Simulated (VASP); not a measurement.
# MgI2 (P-3m1) in VASP: single point with PBE+D3(BJ)

Aim: the single point of MgI2 with PBE+D3(BJ).

Everything below comes from runs of VASP 6.6.1. Logs are shortened: lines on timing, memory, paths and dates and some standing lists are left out, and cuts for length are marked.

**1. The cell of the first run**

It takes space group P-3m1 (No. 164, trigonal). Conventional cell: a = 4.125 Å, b = 4.125 Å, c = 6.833 Å, α = 90.00°, β = 90.00°, γ = 120.00°. Mg (site symmetry -3m) has 6 I at 2.91 Å within 3.8 Å. Within 3.8 Å of I (site symmetry 3m) lie 3 Mg at 2.91 Å.

**2. Single point, PBE+D3(BJ)**

INCAR reads:

```
ALGO = Normal
EDIFF = 1E-6
ENCUT = 600
GGA = PE
GGA_COMPAT = False
ISIF = 2
ISMEAR = 0
IVDW = 12
LASPH = True
LCHARG = True
LELF = True
LREAL = False
LVHAR = True
LWAVE = False
NBANDS = 15
NELM = 120
PREC = Accurate
SIGMA = 0.02
```

KPOINTS reads:

```
k-points
0
Gamma
  6 6 4
```

POSCAR reads:

```
MgI2
1.0
    4.1248726546      0.0000000000      0.0000000000
   -2.0624363273      3.5722445063      0.0000000000
    0.0000000000      0.0000000000      6.8330400443
Mg I
1 2
Direct
    0.0000000000      0.0000000000      0.0000000000
    0.3333333333      0.6666666667      0.7545900303
    0.6666666667      0.3333333333      0.2454099697
```

Potentials or basis: VASP PAW PBE potentials, release 64 (Mg, I).

Run with:

```
$ cat potpaw_PBE.64/Mg/POTCAR potpaw_PBE.64/I/POTCAR > POTCAR
$ mpirun -np 1 vasp_std > vasp.out
```

OUTCAR:

```text
EDIFF = 1E-6
   ENCUT = 600
   GGA = PE
   ISIF = 2
   ISMEAR = 0
   IVDW = 12
   LASPH = True
   LREAL = False
   NELM = 120
   PREC = Accurate
 IVDW          = 12

 ion  position               nearest neighbor table
   1  0.000  0.000  0.000-   2 2.91   3 2.91   3 2.91   2 2.91   3 2.91   2 2.91
   2  0.333  0.667  0.755-   1 2.91   1 2.91   1 2.91
   3  0.667  0.333  0.245-   1 2.91   1 2.91   1 2.91

  LATTYP: Found a hexagonal cell.
 ALAT       =     4.1248726546
 C/A-ratio  =     1.6565456964

  Lattice vectors:

 A1 = (   4.1248726546,   0.0000000000,   0.0000000000)
 A2 = (  -2.0624363273,   3.5722445063,   0.0000000000)
 A3 = (   0.0000000000,   0.0000000000,   6.8330400443)

Analysis of symmetry for initial positions (statically):
=====================================================================
 Subroutine PRICEL returns:
 Original cell was already a primitive cell.

 Routine SETGRP: Setting up the symmetry group for a
 hexagonal supercell.

 Subroutine GETGRP returns: Found 12 space group operations
 (whereof 12 operations were pure point group operations)
 out of a pool of 24 trial point group operations.

The static configuration has the point symmetry D_3d.

Analysis of symmetry for dynamics (positions and initial velocities):
=====================================================================
 Subroutine PRICEL returns:
 Original cell was already a primitive cell.

 Routine SETGRP: Setting up the symmetry group for a
 hexagonal supercell.

 Subroutine GETGRP returns: Found 12 space group operations
 (whereof 12 operations were pure point group operations)
 out of a pool of 24 trial point group operations.

The dynamic configuration has the point symmetry D_3d.

 Subroutine INISYM returns: Found 12 space group operations
 (whereof 12 operations are pure point group operations),
 and found     1 'primitive' translations

----------------------------------------------------------------------------------------

                                     Primitive cell

  volume of cell :     100.6852

  direct lattice vectors                    reciprocal lattice vectors
     4.124872655  0.000000000  0.000000000     0.242431727  0.139968023  0.000000000
    -2.062436327  3.572244506  0.000000000     0.000000000  0.279936045  0.000000000
     0.000000000  0.000000000  6.833040044     0.000000000  0.000000000  0.146347745

  length of vectors
     4.124872655  4.124872655  6.833040044     0.279936045  0.279936045  0.146347745

  position of ions in fractional coordinates (direct lattice)
     0.000000000  0.000000000  0.000000000
     0.333333333  0.666666667  0.754590030
     0.666666667  0.333333333  0.245409970

  ion indices of the primitive-cell ions
   primitive index   ion index
                 1           1
                 2           2
                 3           3

----------------------------------------------------------------------------------------

 KPOINTS: k-points

Automatic generation of k-mesh.
 Grid dimensions read from file:
 generate k-points for:    6    6    4

 Generating k-lattice:

  Cartesian coordinates                     Fractional coordinates (reciprocal lattice)
     0.040405288  0.023328004  0.000000000     0.166666667  0.000000000  0.000000000
     0.000000000  0.046656008  0.000000000     0.000000000  0.166666667  0.000000000
     0.000000000  0.000000000  0.036586936     0.000000000  0.000000000  0.250000000

  Length of vectors
     0.046656008  0.046656008  0.036586936

  Shift w.r.t. Gamma in fractional coordinates (k-lattice)
     0.000000000  0.000000000  0.000000000

 Subroutine IBZKPT returns following result:
 ===========================================

 Found     24 irreducible k-points:

 Following reciprocal coordinates:
            Coordinates               Weight
  0.000000  0.000000  0.000000      1.000000
  0.166667  0.000000  0.000000      6.000000
  0.333333  0.000000  0.000000      6.000000
  0.500000  0.000000  0.000000      3.000000
  0.166667  0.166667  0.000000      6.000000
  0.333333  0.166667  0.000000     12.000000
[... 16 lines left out ...]
  0.333333  0.166667  0.500000     12.000000
  0.333333  0.333333  0.500000      2.000000
   k-points           NKPTS =     24   k-points in BZ     NKDIM =     24   number of bands    NBANDS=     15
   number of dos      NEDOS =    301   number of ions     NIONS =      3
   total plane-waves  NPLWV =  72576
   dimension x,y,z NGX =    36 NGY =   36 NGZ =   56
   dimension x,y,z NGXF=    72 NGYF=   72 NGZF=  112
   ions per type =               1   2
   NGX,Y,Z   is equivalent  to a cutoff of  14.51, 14.51, 13.62 a.u.
   NGXF,Y,Z  is equivalent  to a cutoff of  29.02, 29.02, 27.25 a.u.
 SYSTEM =  unknown system
   PREC   = accura    normal or accurate (medium, high low for compatibility)
   ISTART =      0    job   : 0-new  1-cont  2-samecut
   ICHARG =      2    charge: 1-file 2-atom 10-const
   ISPIN  =      1    spin polarized calculation?
   LNONCOLLINEAR =      F non collinear calculations
   LSORBIT =      F    spin-orbit coupling
   LASPH  =      T    aspherical Exc in radial PAW
   ENCUT  =  600.0 eV  44.10 Ry    6.64 a.u.   8.24  8.24 13.65*2*pi/ulx,y,z
   NELM   =    120;   NELMIN=  2; NELMDL= -5     # of ELM steps
   EDIFF  = 0.1E-05   stopping-criterion for ELM
   LREAL  =      F    real-space projection
   EDIFFG = 0.1E-04   stopping-criterion for IOM
   NSW    =      0    number of steps for IOM
   IBRION =     -1    ionic relax: 0-MD 1-quasi-New 2-CG
   NFREE  =      0    steps in history (QN), initial steepest desc. (CG)
   ISIF   =      2    stress and relaxation
   ISYM   =      2    0-nonsym 1-usesym 2-fastsym
   POTIM  = 0.5000    time-step for ionic-motion
   TEBEG  =    0.0;   TEEND  =   0.0 temperature during run
   PSTRESS=    0.0 pullay stress
   NELECT =      16.0000    total number of electrons
   NUPDOWN=      -1.0000    fix difference up-down
   EMIN   =  10.00;   EMAX   =-10.00  energy-range for DOS
   EFERMI =   0.00;   METHOD = LEGACY
   ISMEAR =     0;   SIGMA  =   0.02  broadening in eV -4-tet -1-fermi 0-gaus
   EFERMI_NEDOS =   21; number of points for ismear=-14 and -15
   IALGO  =     38    algorithm
   IMIX   =      4    mixing-type and parameters
     AMIX     =   0.40;   BMIX     =  1.00
     AMIX_MAG =   1.60;   BMIX_MAG =  1.00
  volume/ion in A,a.u.               =      33.56       226.49
  Fermi-wavevector in a.u.,A,eV,Ry     =   0.886733  1.675683 10.698201  0.786296
  Thomas-Fermi vector in A             =   2.007938
   LORBIT       =      0    0 simple, 1 ext, 2 COOP (PROOUT), +10 PAW based schemes
   GGA     = PE    functional components
   LHFCALC =     F    Hartree Fock is set to
   AEXX    =    0.0000 exact exchange contribution
   IVDW    =    12    specifies the selected vdW correction
   LEPSILON=     F    determine dielectric tensor
   LRPA    =     F    only Hartree local field effects (RPA)
 non-spin polarized calculation
 Gauss-broadening in eV      SIGMA  =   0.02
  energy-cutoff  :      600.00
  volume of cell :      100.69
 maximum number of plane-waves:      3386
 NGX is ok and might be reduce to    36

 number of electron      16.0000000 magnetization

 Free energy of the ion-electron system (eV)
  ---------------------------------------------------
  ext. energy  EPLUGINS =         0.00000000
  ---------------------------------------------------
  free energy    TOTEN  =        -7.68036517 eV

  energy without entropy =       -7.68036517  energy(sigma->0) =       -7.68036517

 E-fermi :   2.6133     XC(G=0):  -8.3012

 val. band max:        2.4845454372   @ k =   0.0000   0.0000   0.0000
 cond. band min:       6.0060046135   @ k =   0.5000   0.0000   0.2500
 fundamental gap:      3.5214591762
 Fermi energy:         2.6133217617

 k-point     1 :       0.0000    0.0000    0.0000
  band No.  band energies     occupation
      1      -9.6503      2.00000
      2      -8.9207      2.00000
      3      -1.1547      2.00000
      4       2.0508      2.00000
      5       2.0508      2.00000
      6       2.4393      2.00000
      7       2.4393      2.00000
      8       2.4845      2.00000
      9       6.2307      0.00000
     10       7.2886      0.00000
     11       9.2315      0.00000
     12       9.2315      0.00000
     13       9.9257      0.00000
     14      10.6639      0.00000
     15      10.6639      0.00000

 k-point     2 :       0.1667    0.0000    0.0000
  band No.  band energies     occupation
      1      -9.5034      2.00000
      2      -8.8445      2.00000
      3      -0.9500      2.00000
      4       1.0330      2.00000
      5       1.5496      2.00000
      6       1.7335      2.00000
      7       2.3771      2.00000
      8       2.3797      2.00000
      9       7.1108      0.00000
     10       7.9139      0.00000
     11       8.7204      0.00000
     12       9.5864      0.00000
     13       9.6733      0.00000
     14      10.4747      0.00000
     15      11.0538      0.00000

 k-point     3 :       0.3333    0.0000    0.0000
  band No.  band energies     occupation
      1      -9.1521      2.00000
      2      -8.7097      2.00000
      3      -0.7312      2.00000
      4      -0.1654      2.00000
      5       0.4557      2.00000
      6       1.2822      2.00000
      7       1.9809      2.00000
      8       2.1533      2.00000
      9       6.5621      0.00000
     10       7.9535      0.00000
     11       8.3457      0.00000
     12       9.5651      0.00000
     13      10.0640      0.00000
     14      11.2827      0.00000
     15      11.6365      0.00000
[... 343 lines left out ...]
 k-point    23 :       0.3333    0.1667    0.5000
  band No.  band energies     occupation
      1      -8.8505      2.00000
      2      -8.7468      2.00000
      3      -0.9984      2.00000
      4      -0.5465      2.00000
      5       0.5265      2.00000
      6       0.8913      2.00000
      7       1.7616      2.00000
      8       1.8758      2.00000
      9       6.7749      0.00000
     10       8.0223      0.00000
     11       8.6967      0.00000
     12       9.3782      0.00000
     13       9.6124      0.00000
     14      10.7267      0.00000
     15      11.7791      0.00000

 k-point    24 :       0.3333    0.3333    0.5000
  band No.  band energies     occupation
      1      -8.7263      2.00000
      2      -8.7263      2.00000
      3      -0.7112      2.00000
      4      -0.3433      2.00000
      5      -0.3433      2.00000
      6       0.1979      2.00000
      7       1.9209      2.00000
      8       1.9209      2.00000
      9       7.3070      0.00000
     10       8.1825      0.00000
     11       8.1825      0.00000
     12       9.7582      0.00000
     13      10.8759      0.00000
     14      11.1441      0.00000
     15      11.3672      0.00000

------------------------ aborting loop because EDIFF is reached ----------------------------------------

 Edisp (eV)   -0.94580

 E8    (eV) :    -0.4233

  FORCE on cell =-STRESS in cart. coord.  units (eV):
  Direction    XX          YY          ZZ          XY          YZ          ZX
  --------------------------------------------------------------------------------------
  -------------------------------------------------------------------------------------
  Total      -0.03656    -0.03656    -0.03899     0.00000     0.00000     0.00000
  in kB      -0.58171    -0.58171    -0.62049     0.00000     0.00000     0.00000
  external pressure =       -0.59 kB  Pullay stress =        0.00 kB

 VOLUME and BASIS-vectors are now :
 -----------------------------------------------------------------------------
  energy-cutoff  :      600.00
  volume of cell :      100.69
      direct lattice vectors                 reciprocal lattice vectors
     4.124872655  0.000000000  0.000000000     0.242431727  0.139968023  0.000000000
    -2.062436327  3.572244506  0.000000000     0.000000000  0.279936045  0.000000000
     0.000000000  0.000000000  6.833040044     0.000000000  0.000000000  0.146347745

 POSITION                                       TOTAL-FORCE (eV/Angst)
 -----------------------------------------------------------------------------------
      0.00000      0.00000      0.00000        -0.000000      0.000000      0.000000
     -0.00000      2.38150      5.15614         0.000000     -0.000000      0.009033
      2.06244      1.19075      1.67690        -0.000000      0.000000     -0.009033
 -----------------------------------------------------------------------------------
    total drift:                               -0.000000      0.000000     -0.000000

  FREE ENERGIE OF THE ION-ELECTRON SYSTEM (eV)
  ---------------------------------------------------
  free  energy   TOTEN  =        -8.6261634480 eV

  energy  without entropy=       -8.6261634480  energy(sigma->0) =       -8.62616345
```

It took 71 s on 1 thread of Intel Xeon 8481C, shared host; peak memory 0.27 GiB.

What came out:

```yaml
Free_energy: -8.6262 eV
Pressure: -0.1 GPa
Largest_force: 0.009 eV/Å
Band_gap_on_the_k_mesh: 3.52 eV (least direct gap 3.75 eV)
Dispersion_energy_per_atom: -0.315 eV
```

Forces on the atoms (eV/Å):
```
Mg   0.000  0.000  0.000
I    0.000  0.000  0.009
I    0.000  0.000 -0.009
```

Levels at points of the mesh, in eV from the valence-band top:
| k point | band 6 | band 7 | band 8 | band 9 | band 10 | band 11 |
| --- | --- | --- | --- | --- | --- | --- |
| (0.00, 0.00, 0.00) | -0.05 | -0.05 | 0.00 | 3.75 | 4.80 | 6.75 |
| (0.50, 0.00, 0.00) | -1.39 | -0.96 | -0.45 | 3.65 | 5.32 | 5.44 |
| (0.00, 0.00, 0.50) | -0.32 | -0.16 | -0.16 | 4.74 | 4.90 | 6.55 |
| (0.50, 0.00, 0.50) | -1.15 | -0.84 | -0.72 | 3.54 | 5.17 | 5.63 |

Caveat: spin-orbit coupling is left out, which moves the levels of the heavy elements.
